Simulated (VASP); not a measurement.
# Te (Im-3m) in VASP: notebook, part 2 of 2

VASP 6.6.1. The steps go on from the part before.

### 4 Electric field gradients, PBE (volume scaled by 0.97)

Contents of INCAR:

```
ALGO = Normal
EDIFF = 1E-8
ENCUT = 520
GGA = PE
ISIF = 2
ISMEAR = -1
LASPH = True
LCHARG = False
LEFG = True
LREAL = False
LWAVE = False
NBANDS = 9
NELM = 100
PREC = Accurate
SIGMA = 0.05
```

Contents of KPOINTS:

```
k-points
0
Gamma
  14 14 14
```

Contents of POSCAR:

```
Te
1.0
   -1.9067440202      1.9067440202      1.9067440202
    1.9067440202     -1.9067440202      1.9067440202
    1.9067440202      1.9067440202     -1.9067440202
Te
1
Direct
    0.0000000000      0.0000000000      0.0000000000
```

Potentials or basis: VASP PAW PBE potentials, release 64 (Te).

Started as:

```
cat potpaw_PBE.64/Te/POTCAR > POTCAR
mpirun -np 1 vasp_std > vasp.out
```

OUTCAR:

```text
EDIFF = 1E-8
   ENCUT = 520
   GGA = PE
   ISIF = 2
   ISMEAR = -1
   LASPH = True
   LREAL = False
   NELM = 100
   PREC = Accurate

 ion  position               nearest neighbor table
   1  0.000  0.000  0.000-

  LATTYP: Found a body centered cubic cell.
 ALAT       =     3.8134880404

  Lattice vectors:

 A1 = (  -1.9067440202,   1.9067440202,   1.9067440202)
 A2 = (   1.9067440202,  -1.9067440202,   1.9067440202)
 A3 = (   1.9067440202,   1.9067440202,  -1.9067440202)

Analysis of symmetry for initial positions (statically):
=====================================================================
 Subroutine PRICEL returns:
 Original cell was already a primitive cell.

 Routine SETGRP: Setting up the symmetry group for a
 body centered cubic supercell.

 Subroutine GETGRP returns: Found 48 space group operations
 (whereof 48 operations were pure point group operations)
 out of a pool of 48 trial point group operations.

The static configuration has the point symmetry O_h .

Analysis of symmetry for dynamics (positions and initial velocities):
=====================================================================
 Subroutine PRICEL returns:
 Original cell was already a primitive cell.

 Routine SETGRP: Setting up the symmetry group for a
 body centered cubic supercell.

 Subroutine GETGRP returns: Found 48 space group operations
 (whereof 48 operations were pure point group operations)
 out of a pool of 48 trial point group operations.

The dynamic configuration has the point symmetry O_h .
[... 154 lines left out ...]
      1      -5.8588      2.00000
      2      11.3342      0.00000
      3      11.3342      0.00000
      4      11.3342      0.00000
      5      18.1478      0.00000
      6      18.1478      0.00000
      7      18.1478      0.00000
      8      18.3442      0.00000
      9      20.1162      0.00000
[... 265 lines left out ...]
 k-point    24 :       0.3571    0.2857    0.0000
  band No.  band energies     occupation
      1      -2.1504      2.00000
      2       3.3565      2.00000
      3       4.3706      2.00000
      4       9.1512      0.00000
      5      15.7738      0.00000
      6      18.1905      0.00000
      7      19.0658      0.00000
      8      22.1687      0.00000
      9      24.1772      0.00000

 [... further k-points ...]

------------------------ aborting loop because EDIFF is reached ----------------------------------------

  FORCE on cell =-STRESS in cart. coord.  units (eV):
  Direction    XX          YY          ZZ          XY          YZ          ZX
  --------------------------------------------------------------------------------------
  -------------------------------------------------------------------------------------
  Total        0.2993484      0.2993484      0.2993484     -0.0000000     -0.0000000      0.0000000
  in kB       17.2961847     17.2961847     17.2961847     -0.0000000     -0.0000000      0.0000000
  external PRESSURE =      17.2961847 kB  Pullay stress =       0.0000000 kB

 VOLUME and BASIS-vectors are now :
 -----------------------------------------------------------------------------
  energy-cutoff  :      520.00
  volume of cell :       27.73
      direct lattice vectors                 reciprocal lattice vectors
    -1.906744020  1.906744020  1.906744020     0.000000000  0.262227124  0.262227124
     1.906744020 -1.906744020  1.906744020     0.262227124  0.000000000  0.262227124
     1.906744020  1.906744020 -1.906744020     0.262227124  0.262227124  0.000000000

 POSITION                                       TOTAL-FORCE (eV/Angst)
 -----------------------------------------------------------------------------------
      0.00000      0.00000      0.00000         0.000000     -0.000000      0.000000
 -----------------------------------------------------------------------------------
    total drift:                                0.000000      0.000000      0.000000

  FREE ENERGIE OF THE ION-ELECTRON SYSTEM (eV)
  ---------------------------------------------------
  free  energy   TOTEN  =        -2.8333944257 eV

  energy  without entropy=       -2.8270571143  energy(sigma->0) =       -2.83022577

 Electric field gradients (V/A^2)
---------------------------------------------------------------------
 ion       V_xx      V_yy      V_zz      V_xy      V_xz      V_yz
---------------------------------------------------------------------
   1      -0.000     0.000    -0.000     0.000     0.000     0.000
---------------------------------------------------------------------

 Electric field gradients after diagonalization (V/A^2)
 (convention: |V_zz| > |V_xx| > |V_yy|)
----------------------------------------------------------------------
 ion       V_xx      V_yy      V_zz     asymmetry (V_yy - V_xx)/ V_zz
----------------------------------------------------------------------
   1      -0.000    -0.000     0.000       0.000
----------------------------------------------------------------------

           NMR quadrupolar parameters

 Cq : quadrupolar parameter    Cq=e*Q*V_zz/h
 eta: asymmetry parameters     (V_yy - V_xx)/ V_zz
 Q  : nuclear electric quadrupole moment in mb (millibarn)
----------------------------------------------------------------------
 ion       Cq(MHz)       eta       Q (mb)
----------------------------------------------------------------------
   1       0.000       0.000       1.000
----------------------------------------------------------------------
```

stdout:

```text
POSCAR found type information on POSCAR Te
 POSCAR found :  1 types and       1 ions
 scaLAPACK will be used
 LDA part: xc-table for (Slater+PW92), standard interpolation
 POSCAR, INCAR and KPOINTS ok, starting setup
 FFT: planning ... GRIDC
 FFT: planning ... GRID_SOFT
 FFT: planning ... GRID
 WAVECAR not read
 entering main loop
ion   1
```

Run time: 12 s. Hardware: 1 thread of Intel Xeon 6975P-C (Granite Rapids), shared host; peak memory 0.17 GiB.

Results:

- Free energy: -2.8334 eV
- Pressure: 1.7 GPa
- Band gap on the k mesh: zero (band 3 reaches 11.33 eV, above the bottom of band 4 at 5.18 eV)

Caveat: without QUAD_EFG the Cq values of the log hold for a quadrupole moment of 1 mb, not for the nuclei; spin-orbit coupling is left out, which moves the levels of the heavy elements.
